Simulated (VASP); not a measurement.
# H3Rh (P4/mmm) in VASP: notebook, part 2 of 2

VASP 6.6.1. The steps go on from the part before.

## Step 3: Relaxation of cell and atoms, PBE

Input file INCAR:

```
SYSTEM = H3Rh
ALGO = Normal
EDIFF = 1E-7
EDIFFG = -0.04
ENCUT = 500
GGA = PE
GGA_COMPAT = .FALSE.
IBRION = 2
ISIF = 3
ISMEAR = 0
LASPH = .TRUE.
LCHARG = .FALSE.
LREAL = .FALSE.
LWAVE = .FALSE.
NELM = 120
NELMIN = 4
NSW = 90
PREC = Accurate
SIGMA = 0.1
```

Input file KPOINTS:

```
k-points
0
G
  4 4 6
  0 0 0
```

Input file POSCAR:

```
H3Rh
1.0
    3.7786835700      0.0000000000      0.0000000000
    0.0000000000      3.7786835700      0.0000000000
    0.0000000000      0.0000000000      2.6555962700
H Rh
3 1
Direct
    0.5000000000      0.5000000000      0.0000000000
    0.5000000000      0.0000000000      0.5000000000
    0.0000000000      0.5000000000      0.5000000000
    0.0000000000      0.0000000000      0.0000000000
```

Potentials or basis: VASP PAW PBE potentials, release 64 (H, Rh_pv).

Launch:

```sh
$ cat potpaw_PBE.64/H/POTCAR potpaw_PBE.64/Rh_pv/POTCAR > POTCAR
$ mpirun -np 1 vasp_std > vasp.out
```

OUTCAR:

```text
SYSTEM = H3Rh
   EDIFF = 1E-7
   EDIFFG = -0.04
   ENCUT = 500
   GGA = PE
   IBRION = 2
   ISIF = 3
   ISMEAR = 0
   LASPH = .TRUE.
   LREAL = .FALSE.
   NELM = 120
   NELMIN = 4
   NSW = 90
   PREC = Accurate

 ion  position               nearest neighbor table
   1  0.500  0.500  0.000-
   2  0.500  0.000  0.500-
   3  0.000  0.500  0.500-
   4  0.000  0.000  0.000-

  LATTYP: Found a simple tetragonal cell.
 ALAT       =     3.7786835700
 C/A-ratio  =     0.7027834485

  Lattice vectors:

 A1 = (   3.7786835700,   0.0000000000,   0.0000000000)
 A2 = (   0.0000000000,   3.7786835700,   0.0000000000)
 A3 = (   0.0000000000,   0.0000000000,   2.6555962700)

Analysis of symmetry for initial positions (statically):
=====================================================================
 Subroutine PRICEL returns:
 Original cell was already a primitive cell.

 Routine SETGRP: Setting up the symmetry group for a
 simple tetragonal supercell.

 Subroutine GETGRP returns: Found 16 space group operations
 (whereof 16 operations were pure point group operations)
 out of a pool of 16 trial point group operations.

The static configuration has the point symmetry D_4h.

Analysis of symmetry for dynamics (positions and initial velocities):
=====================================================================
 Subroutine PRICEL returns:
 Original cell was already a primitive cell.

 Routine SETGRP: Setting up the symmetry group for a
 simple tetragonal supercell.

 Subroutine GETGRP returns: Found 16 space group operations
 (whereof 16 operations were pure point group operations)
 out of a pool of 16 trial point group operations.

The dynamic configuration has the point symmetry D_4h.

 Subroutine INISYM returns: Found 16 space group operations
 (whereof 16 operations are pure point group operations),
 and found     1 'primitive' translations

----------------------------------------------------------------------------------------

                                     Primitive cell

  volume of cell :      37.9178

  direct lattice vectors                    reciprocal lattice vectors
     3.778683570  0.000000000  0.000000000     0.264642429  0.000000000  0.000000000
     0.000000000  3.778683570  0.000000000     0.000000000  0.264642429  0.000000000
     0.000000000  0.000000000  2.655596270     0.000000000  0.000000000  0.376563264

  length of vectors
     3.778683570  3.778683570  2.655596270     0.264642429  0.264642429  0.376563264

  position of ions in fractional coordinates (direct lattice)
     0.500000000  0.500000000  0.000000000
     0.500000000  0.000000000  0.500000000
     0.000000000  0.500000000  0.500000000
     0.000000000  0.000000000  0.000000000

  ion indices of the primitive-cell ions
   primitive index   ion index
                 1           1
                 2           2
                 3           3
                 4           4

----------------------------------------------------------------------------------------

 KPOINTS: k-points

Automatic generation of k-mesh.
 Grid dimensions read from file:
 generate k-points for:    4    4    6

 Generating k-lattice:

  Cartesian coordinates                     Fractional coordinates (reciprocal lattice)
     0.066160607  0.000000000  0.000000000     0.250000000  0.000000000  0.000000000
     0.000000000  0.066160607  0.000000000     0.000000000  0.250000000  0.000000000
     0.000000000  0.000000000  0.062760544     0.000000000  0.000000000  0.166666667

  Length of vectors
     0.066160607  0.066160607  0.062760544

  Shift w.r.t. Gamma in fractional coordinates (k-lattice)
     0.000000000  0.000000000  0.000000000

 Subroutine IBZKPT returns following result:
 ===========================================

 Found     24 irreducible k-points:

 Following reciprocal coordinates:
            Coordinates               Weight
  0.000000  0.000000  0.000000      1.000000
  0.250000  0.000000  0.000000      4.000000
  0.500000  0.000000  0.000000      2.000000
  0.250000  0.250000  0.000000      4.000000
  0.500000  0.250000  0.000000      4.000000
  0.500000  0.500000  0.000000      1.000000
[... 16 lines left out ...]
  0.500000  0.250000  0.500000      4.000000
  0.500000  0.500000  0.500000      1.000000
   k-points           NKPTS =     24   k-points in BZ     NKDIM =     24   number of bands    NBANDS=     13
   number of dos      NEDOS =    301   number of ions     NIONS =      4
   total plane-waves  NPLWV =  15680
   dimension x,y,z NGX =    28 NGY =   28 NGZ =   20
   dimension x,y,z NGXF=    56 NGYF=   56 NGZF=   40
   ions per type =               3   1
   NGX,Y,Z   is equivalent  to a cutoff of  12.32, 12.32, 12.52 a.u.
   NGXF,Y,Z  is equivalent  to a cutoff of  24.64, 24.64, 25.04 a.u.
 SYSTEM =  H3Rh
   PREC   = accura    normal or accurate (medium, high low for compatibility)
   ISTART =      0    job   : 0-new  1-cont  2-samecut
   ICHARG =      2    charge: 1-file 2-atom 10-const
   ISPIN  =      1    spin polarized calculation?
   LNONCOLLINEAR =      F non collinear calculations
   LSORBIT =      F    spin-orbit coupling
   LASPH  =      T    aspherical Exc in radial PAW
   ENCUT  =  500.0 eV  36.75 Ry    6.06 a.u.   6.89  6.89  4.84*2*pi/ulx,y,z
   NELM   =    120;   NELMIN=  4; NELMDL= -5     # of ELM steps
   EDIFF  = 0.1E-06   stopping-criterion for ELM
   LREAL  =      F    real-space projection
   EDIFFG = -.4E-01   stopping-criterion for IOM
   NSW    =     90    number of steps for IOM
   IBRION =      2    ionic relax: 0-MD 1-quasi-New 2-CG
   NFREE  =      1    steps in history (QN), initial steepest desc. (CG)
   ISIF   =      3    stress and relaxation
   ISYM   =      2    0-nonsym 1-usesym 2-fastsym
   POTIM  = 0.5000    time-step for ionic-motion
   TEBEG  =    0.0;   TEEND  =   0.0 temperature during run
   PSTRESS=    0.0 pullay stress
   NELECT =      18.0000    total number of electrons
   NUPDOWN=      -1.0000    fix difference up-down
   EMIN   =  10.00;   EMAX   =-10.00  energy-range for DOS
   EFERMI =   0.00;   METHOD = LEGACY
   ISMEAR =     0;   SIGMA  =   0.10  broadening in eV -4-tet -1-fermi 0-gaus
   EFERMI_NEDOS =   21; number of points for ismear=-14 and -15
   IALGO  =     38    algorithm
   IMIX   =      4    mixing-type and parameters
     AMIX     =   0.40;   BMIX     =  1.00
     AMIX_MAG =   1.60;   BMIX_MAG =  1.00
  volume/ion in A,a.u.               =       9.48        63.97
  Fermi-wavevector in a.u.,A,eV,Ry     =   1.277080  2.413330 22.190181  1.630932
  Thomas-Fermi vector in A             =   2.409699
   LORBIT       =      0    0 simple, 1 ext, 2 COOP (PROOUT), +10 PAW based schemes
   GGA     = PE    functional components
   LHFCALC =     F    Hartree Fock is set to
   AEXX    =    0.0000 exact exchange contribution
   IVDW    =     0    specifies the selected vdW correction
   LEPSILON=     F    determine dielectric tensor
   LRPA    =     F    only Hartree local field effects (RPA)
 conjugate gradient relaxation of ions
 non-spin polarized calculation
 Gauss-broadening in eV      SIGMA  =   0.10
  energy-cutoff  :      500.00
  volume of cell :       37.92
 maximum number of plane-waves:       984
 NGX is ok and might be reduce to    28

--------------------------------------- Ionic step        1  -------------------------------------------

 number of electron      18.0000001 magnetization

 Free energy of the ion-electron system (eV)
  ---------------------------------------------------
  ext. energy  EPLUGINS =         0.00000000
  ---------------------------------------------------
  free energy    TOTEN  =       -13.14784891 eV

  energy without entropy =      -13.12678698  energy(sigma->0) =      -13.13731794

 E-fermi :   2.6938     XC(G=0): -10.1875

 val. band max:        2.6935111584   @ k =   0.0000   0.0000   0.0000
 cond. band min:       2.6986618017   @ k =   0.2500   0.0000   0.0000
 fundamental gap:      0.0051506433
 Fermi energy:         2.6937736346
[... 871 lines left out ...]
  band No.  band energies     occupation
      1     -36.3689      2.00000
      2     -36.1354      2.00000
      3     -36.1354      2.00000
      4       1.8765      2.00000
      5       1.8765      2.00000
      6       2.7780      2.00000
      7      11.2217      2.00000
      8      11.9404      0.00368
      9      17.1264      0.00000
     10      17.1620      0.00000
     11      17.6536      0.00000
     12      18.0816      0.00000
     13      18.0816      0.00000

[... ionic steps 4 to 10 ...]

--------------------------------------- Ionic step       11  -------------------------------------------

 number of electron      17.9999995 magnetization

------------------------ aborting loop because EDIFF is reached ----------------------------------------
[... 71 lines left out ...]
--------------------------------------- Ionic step       13  -------------------------------------------

 number of electron      17.9999996 magnetization

 Free energy of the ion-electron system (eV)
  ---------------------------------------------------
  ext. energy  EPLUGINS =         0.00000000
  ---------------------------------------------------
  free energy    TOTEN  =       -16.47066598 eV

  energy without entropy =      -16.46647825  energy(sigma->0) =      -16.46857211

 E-fermi :   8.7242     XC(G=0): -12.6729

 val. band max:        8.6838477993   @ k =   0.5000   0.0000   0.3333
 cond. band min:       8.9927574819   @ k =   0.5000   0.2500   0.0000
 fundamental gap:      0.3089096826
 Fermi energy:         8.7242214880
[... 413 lines left out ...]
  FREE ENERGIE OF THE ION-ELECTRON SYSTEM (eV)
  ---------------------------------------------------
  free  energy   TOTEN  =       -16.4706659781 eV

  energy  without entropy=      -16.4664782477  energy(sigma->0) =      -16.46857211

 reached required accuracy - stopping structural energy minimisation
```

Run time: 3.3 min. Hardware: 1 thread of Intel Xeon 8259CL, shared host; peak memory 0.16 GiB.

Results:

```yaml
Free_energy: -16.4707 eV
Relaxed_volume: 5.73 Å³/atom
Relaxed_cell: a = 2.844 Å, b = 2.844 Å, c = 2.836 Å, α = 90.00°, β = 90.00°, γ = 90.00°
Space_group_after_relaxing_to_0.1_Å: Pm-3m (No. 221)
Pressure_after_relaxing: -0.2 GPa
Band_gap_on_the_k_mesh: zero (bands 9 and 10 overlap by 5.32 eV)
```

Stress tensor (GPa, compression positive):
```
-0.46  0.00  0.00
 0.00 -0.46  0.00
 0.00  0.00  0.33
```

Final structure:
```
CELL_PARAMETERS angstrom
2.84384 0.00000 0.00000
0.00000 2.84384 0.00000
0.00000 0.00000 2.83617
ATOMIC_POSITIONS crystal
H 0.50000 0.50000 0.00000
H 0.50000 0.00000 0.50000
H 0.00000 0.50000 0.50000
Rh 0.00000 0.00000 0.00000
```

Levels at points of the mesh, in eV from the Fermi level:
```tsv
k point	band 5	band 6	band 7	band 8	band 9	band 10	band 11	band 12	band 13
(0.00, 0.00, 0.00)	-6.40	-6.39	-1.41	-1.40	-1.40	5.02	5.04	8.91	8.91
(0.50, 0.00, 0.00)	-8.52	-4.84	-2.98	-2.96	-1.26	0.67	1.17	11.85	14.31
(0.50, 0.50, 0.00)	-4.69	-4.68	-4.68	-2.64	-2.64	-0.39	4.11	5.82	13.27
(0.00, 0.00, 0.50)	-8.50	-4.82	-2.99	-2.99	-1.27	0.70	1.14	11.83	14.30
(0.50, 0.00, 0.50)	-4.66	-4.66	-4.66	-2.67	-2.65	-0.37	4.14	5.86	13.22
(0.50, 0.50, 0.50)	-7.68	-7.65	-0.28	-0.26	4.93	4.96	4.96	5.07	5.07
```

Caveat: the k points lie up to 0.55 Å⁻¹ apart in the final cell, too coarse for converged energies and pressures of a metal; the volume moved by over 15 % at a fixed basis, so the end points are rough.

The gap in the log of VASP goes by the Fermi energy; the results here count the filled bands.